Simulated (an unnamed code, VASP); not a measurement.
Zn: VASP beside the unnamed code

```
CELL_PARAMETERS angstrom
2.66480 0.00000 0.00000
-1.33240 2.30778 0.00000
0.00000 0.00000 4.94670
ATOMIC_POSITIONS crystal
Zn 0.33333 0.66667 0.25000
Zn 0.66667 0.33333 0.75000
```

Alike in both runs: task relaxation of cell and atoms; functional PBE; k mesh 13 × 13 × 7; occupations fermi-dirac, width 0.1 eV; no spin polarisation.

|  | VASP | unnamed code |
| --- | --- | --- |
| version | VASP 6.6.1 | unnamed code |
| potentials or method | VASP PAW PBE potentials, release 64 (Zn) | plane waves (420 eV) with PAW (set soft_1), scalar-relativistic |
| plane-wave cutoff (eV) | 500 | 420 |
| valence electrons in the cell | 24 | 24 |

|  | VASP | unnamed code | unnamed code less VASP |
| --- | --- | --- | --- |
| relaxed volume (Å³/atom) | 15.21 | 15.16 | -0.052 |
| relaxed length of the cell vector where the two differ most in proportion (Å) | 2.660 | 2.655 | -0.0044 |

Run times:

- unnamed code: 4 s of wall time on 2 threads of an Intel Xeon Platinum 8375C (Ice Lake), started by `dft run input.yaml --threads 2 --pin off --max-ram 5120MiB --backend cpu --events-out ev --progress --plain --runs-dir out`.

Each run was timed once on a host shared with other jobs, which can slow it. The unnamed code's time covers its whole relaxation, of 4 steps. The unnamed code was a development build.
